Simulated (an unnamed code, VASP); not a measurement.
# Co in VASP and in the unnamed code

```
CELL_PARAMETERS angstrom
2.42738 0.00000 0.00000
-1.21369 2.10217 0.00000
0.00000 0.00000 3.92305
ATOMIC_POSITIONS crystal
Co 0.33333 0.66667 0.25000
Co 0.66667 0.33333 0.75000
```

Alike in both runs: task single point; functional LDA; k mesh 15 × 15 × 8; occupations fermi-dirac, width 0.05 eV; collinear spin.

|  | VASP | unnamed code |
| --- | --- | --- |
| version | VASP 6.6.1 | unnamed code |
| potentials or method | VASP PAW LDA potentials, release 64 (Co), cutoff 520 eV | plane waves (800 eV) with PAW, scalar-relativistic |
| valence electrons in the cell | 18 | 34 |

VASP gave:

| Property | Result |
| --- | --- |
| pressure (GPa) | -1.1 |
| traceless stress, the component that is largest in VASP (GPa) | -0.65 |
| net moment per atom (μB) | 1.49 |
| size of the moment on the site where the two differ most (μB) | 1.48 |

**Question.** Estimate the unnamed code's values.

**Answer.** Pressure (GPa): 0.2; traceless stress, the component that is largest in VASP (GPa): -0.62; net moment per atom (μB): 1.52; size of the moment on the site where the two differ most (μB): 1.56.

LDA's correlation is that of Perdew and Zunger in VASP and of Perdew and Wang (1992) in the unnamed code. Site moments also hang on the region over which each program counts them. VASP's potentials hold 18 valence electrons a cell and the unnamed code's 34, so a difference there can come from the potentials and not from the codes.

Time and hardware:

|  | VASP | unnamed code |
| --- | --- | --- |
| wall time | not given | 11 s |
| run on | 1 core | 2 threads |
| processor | Intel Xeon 6975P-C (Granite Rapids) | Arm Neoverse V1 |
| launch command | `mpirun -np 1 vasp_std > vasp.out` | `dft run input.yaml --threads 2 --pin off --max-ram 5120MiB --backend cpu --events-out ev --progress --plain --runs-dir out` |

Each time is that of a single run on a shared host, so it is rough. A run may also have computed things that aren't shown. The unnamed code was a development build.
